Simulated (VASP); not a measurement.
Write the native input for VASP 6.6.1 that does the following.

* Task: single point
* Functional: HSE06
* Potentials or basis: VASP PAW PBE potentials, release 64 (Mg, Si, Sn_d)
* Cutoff: 520 eV
* k mesh: 1 × 1 × 1
* Occupations: fermi-dirac, width 0.05 eV
* Spin: no spin polarisation
* Dipole correction: no
* Grid for exact exchange (PRECFOCK): Fast
* Further INCAR settings: LREAL = Auto; ALGO = Normal; EDIFF = 1e-06; NBANDS = 242
* Share of exact exchange: 0.25
* Screening parameter: 0.2079 1/Å

The system is Mg16Si5Sn3.

```
Mg Si Sn
1.0
    12.96897    0.00000    0.00000
     0.00000   12.96897    0.00000
     0.00000    0.00000   12.96897
Mg Si Sn
64 20 12
Cartesian
  4.8692 1.6294 1.7259
  4.8957 1.5213 8.0999
  4.8167 8.0746 1.5706
  4.9877 8.1302 8.1014
  11.3049 1.5836 1.5700
  11.2258 1.6163 8.1013
  11.3503 8.1173 1.5846
  11.3348 8.1269 8.2452
  1.5964 4.9880 1.6232
  1.6263 4.8654 8.1029
  1.6090 11.3196 1.5827
  1.6044 11.3300 8.2376
  8.1156 4.8638 1.6264
  8.1351 4.9033 8.0389
  8.2219 11.3376 1.6138
  8.0622 11.3972 8.1587
  1.6840 1.5666 4.8046
  1.6062 1.4878 11.3686
  1.6206 8.1249 4.7267
  1.5485 8.1858 11.4222
  8.0932 1.6595 4.8721
  8.2146 1.6357 11.3508
  8.1051 7.9925 4.8612
  8.1181 8.1126 11.3597
  1.5968 1.4993 1.6222
  1.6788 1.5446 8.1534
  1.6106 8.1290 1.5807
  1.5369 8.1904 8.1840
  8.1569 1.6930 1.6665
  8.1352 1.5817 8.0443
  8.1605 8.0584 1.5677
  8.0664 8.0594 8.1571
  4.9521 4.9007 4.8140
  4.9409 4.9325 11.4258
  4.8669 11.4489 4.8704
  4.8088 11.2801 11.3095
  11.2150 4.8535 4.8514
  11.2892 4.9185 11.4180
  11.3526 11.3507 4.7344
  11.3532 11.3284 11.3716
  4.9297 4.9119 1.6714
  4.9435 4.9221 8.0376
  4.7454 11.3224 1.6125
  4.9162 11.3749 8.1513
  11.2888 4.9155 1.5663
  11.2174 4.8499 8.0976
  11.3664 11.3285 1.5787
  11.3436 11.3359 8.2391
  4.9400 1.5838 4.8184
  4.8090 1.5633 11.2925
  4.8699 8.0052 4.8657
  4.9300 8.1731 11.4110
  11.2267 1.6348 4.8615
  11.2955 1.5556 11.4071
  11.3328 8.1123 4.7181
  11.3446 8.1241 11.3765
  1.6863 4.9082 4.7900
  1.5415 4.9392 11.4222
  1.6121 11.3389 4.7340
  1.6003 11.3102 11.3723
  8.0904 4.8440 4.8564
  8.1565 4.9094 11.4129
  8.0996 11.4645 4.8664
  8.1651 11.2835 11.3021
  12.9474 12.9182 12.9682
  12.9284 6.5366 0.0159
  6.5014 0.0132 6.4862
  6.5231 6.5110 0.0257
  6.5227 6.4760 6.4648
  3.2178 9.7185 12.9613
  9.7304 3.2583 0.0174
  9.6680 3.2436 6.4691
  9.7496 9.7127 12.9554
  3.2449 12.9483 3.2194
  3.2434 12.9051 9.7467
  3.2646 6.5059 3.2014
  9.7274 0.0226 3.2171
  9.7232 12.9540 9.7465
  9.7068 6.4702 3.2035
  9.7053 6.4938 9.7640
  12.9646 9.7262 3.1571
  12.9390 9.7434 9.8093
  6.5190 3.2591 3.2467
  6.5083 9.7275 9.7465
  12.9471 12.9450 6.4833
  12.9313 6.5090 6.4609
  6.4993 12.9520 0.0028
  3.2270 3.2459 0.0318
  3.2941 3.2266 6.4586
  3.2403 9.7382 6.4844
  9.7205 9.7330 6.4879
  3.2584 6.5413 9.7604
  12.9386 3.2457 3.2191
  12.9259 3.2212 9.7562
  6.5223 3.2494 9.7223
  6.4910 9.7175 3.2341
```

One way to write it, as run:

POSCAR

```
Mg16Si5Sn3
1.0
   12.9689690000      0.0000000000      0.0000000000
    0.0000000000     12.9689690000      0.0000000000
    0.0000000000      0.0000000000     12.9689690000
Mg Si Sn
64 20 12
Direct
    0.3754480000      0.1256380000      0.1330810000
    0.3774910000      0.1173050000      0.6245570000
    0.3714010000      0.6226130000      0.1211080000
    0.3845860000      0.6268990000      0.6246740000
    0.8716900000      0.1221070000      0.1210610000
    0.8655890000      0.1246290000      0.6246710000
    0.8751880000      0.6259020000      0.1221830000
    0.8739960000      0.6266400000      0.6357600000
    0.1230910000      0.3846100000      0.1251610000
    0.1254030000      0.3751590000      0.6247950000
    0.1240640000      0.8728190000      0.1220380000
    0.1237070000      0.8736220000      0.6351800000
    0.6257740000      0.3750360000      0.1254040000
    0.6272770000      0.3780800000      0.6198570000
    0.6339650000      0.8742080000      0.1244380000
    0.6216540000      0.8788020000      0.6290910000
    0.1298470000      0.1207960000      0.3704720000
    0.1238490000      0.1147200000      0.8766030000
    0.1249600000      0.6264870000      0.3644620000
    0.1193970000      0.6311840000      0.8807360000
    0.6240440000      0.1279570000      0.3756710000
    0.6334050000      0.1261210000      0.8752270000
    0.6249590000      0.6162780000      0.3748300000
    0.6259610000      0.6255430000      0.8759130000
    0.1231270000      0.1156060000      0.1250860000
    0.1294510000      0.1191010000      0.6286820000
    0.1241890000      0.6268020000      0.1218820000
    0.1185040000      0.6315380000      0.6310420000
    0.6289570000      0.1305430000      0.1284970000
    0.6272810000      0.1219610000      0.6202750000
    0.6292330000      0.6213630000      0.1208810000
    0.6219790000      0.6214350000      0.6289680000
    0.3818390000      0.3778810000      0.3711930000
    0.3809800000      0.3803310000      0.8810120000
    0.3752760000      0.8827920000      0.3755420000
    0.3707890000      0.8697790000      0.8720420000
    0.8647570000      0.3742400000      0.3740750000
    0.8704780000      0.3792480000      0.8804090000
    0.8753630000      0.8752180000      0.3650570000
    0.8754110000      0.8734990000      0.8768320000
    0.3801160000      0.3787460000      0.1288780000
    0.3811780000      0.3795280000      0.6197600000
    0.3659030000      0.8730360000      0.1243340000
    0.3790760000      0.8770870000      0.6285230000
    0.8704440000      0.3790200000      0.1207740000
    0.8649420000      0.3739630000      0.6243860000
    0.8764320000      0.8735080000      0.1217280000
    0.8746730000      0.8740800000      0.6352960000
    0.3809120000      0.1221260000      0.3715300000
    0.3708050000      0.1205390000      0.8707310000
    0.3755020000      0.6172550000      0.3751770000
    0.3801370000      0.6302070000      0.8798670000
    0.8656570000      0.1260570000      0.3748600000
    0.8709630000      0.1199460000      0.8795670000
    0.8738410000      0.6255160000      0.3638010000
    0.8747500000      0.6264260000      0.8772100000
    0.1300220000      0.3784540000      0.3693410000
    0.1188640000      0.3808470000      0.8807360000
    0.1243060000      0.8743120000      0.3650270000
    0.1233960000      0.8720980000      0.8768830000
    0.6238240000      0.3735060000      0.3744600000
    0.6289230000      0.3785490000      0.8800130000
    0.6245380000      0.8839960000      0.3752380000
    0.6295900000      0.8700400000      0.8714720000
    0.9983340000      0.9960860000      0.9999440000
    0.9968740000      0.5040180000      0.0012240000
    0.5013030000      0.0010160000      0.5001330000
    0.5029770000      0.5020420000      0.0019820000
    0.5029490000      0.4993430000      0.4984840000
    0.2481160000      0.7493690000      0.9994070000
    0.7502840000      0.2512360000      0.0013380000
    0.7454680000      0.2501020000      0.4988160000
    0.7517620000      0.7489180000      0.9989530000
    0.2502020000      0.9984060000      0.2482380000
    0.2500900000      0.9950730000      0.7515390000
    0.2517210000      0.5016490000      0.2468480000
    0.7500500000      0.0017400000      0.2480630000
    0.7497300000      0.9988440000      0.7515280000
    0.7484650000      0.4988980000      0.2470130000
    0.7483470000      0.5007170000      0.7528770000
    0.9996630000      0.7499560000      0.2434370000
    0.9976890000      0.7512890000      0.7563700000
    0.5026590000      0.2513020000      0.2503470000
    0.5018400000      0.7500570000      0.7515210000
    0.9983150000      0.9981500000      0.4999090000
    0.9970960000      0.5018880000      0.4981820000
    0.5011400000      0.9986920000      0.0002170000
    0.2488210000      0.2502830000      0.0024550000
    0.2540010000      0.2487910000      0.4980060000
    0.2498540000      0.7508810000      0.4999930000
    0.7495180000      0.7504800000      0.5002600000
    0.2512430000      0.5043830000      0.7526000000
    0.9976620000      0.2502690000      0.2482170000
    0.9966760000      0.2483760000      0.7522760000
    0.5029150000      0.2505500000      0.7496610000
    0.5005010000      0.7492910000      0.2493700000
```

INCAR.step1

```
PREC = Accurate ; ENCUT = 520
EDIFF = 1E-5 ; ISMEAR = -1
SIGMA = 0.05 ; LREAL = Auto
LASPH = True ; NELM = 80
ALGO = Normal ; ISIF = 2
LWAVE = True ; GGA = PE
NBANDS = 242 ; LUSENCCL = False
```

INCAR.step2

```
PREC = Accurate ; ENCUT = 520
EDIFF = 1E-6 ; ISMEAR = -1
SIGMA = 0.05 ; LREAL = Auto
LASPH = True ; NELM = 80
ALGO = Normal ; ISIF = 2
LWAVE = False ; LCHARG = True
GGA = PE ; LHFCALC = True
HFSCREEN = 0.2079 ; PRECFOCK = Fast
LELF = True ; LVHAR = True
ISTART = 1 ; NBANDS = 242
LUSENCCL = False
```

KPOINTS

```
regular mesh
0
Gamma
  1 1 1
```

Potentials or basis: VASP PAW PBE potentials, release 64 (Mg, Si, Sn_d).

Run with:

```sh
$ cat potpaw_PBE.64/Mg/POTCAR potpaw_PBE.64/Si/POTCAR potpaw_PBE.64/Sn_d/POTCAR > POTCAR
$ cp INCAR.step1 INCAR
$ mpirun -np 1 vasp_gam > vasp.out
$ cp INCAR.step2 INCAR
$ mpirun -np 1 vasp_gam > vasp.out
```

It gave:

The pressure is 0.1 GPa and the largest force is 0.043 eV/Å.

Caveat: the k points lie up to 0.48 Å⁻¹ apart; the PAW data sets were made with another functional, which shifts forces and pressure a little.

Wall time 16 min on 1 × NVIDIA H100 80GB with 1 thread of AMD EPYC 7R13 Processor (Zen 3) (shared host), peak memory 2.1 GiB.
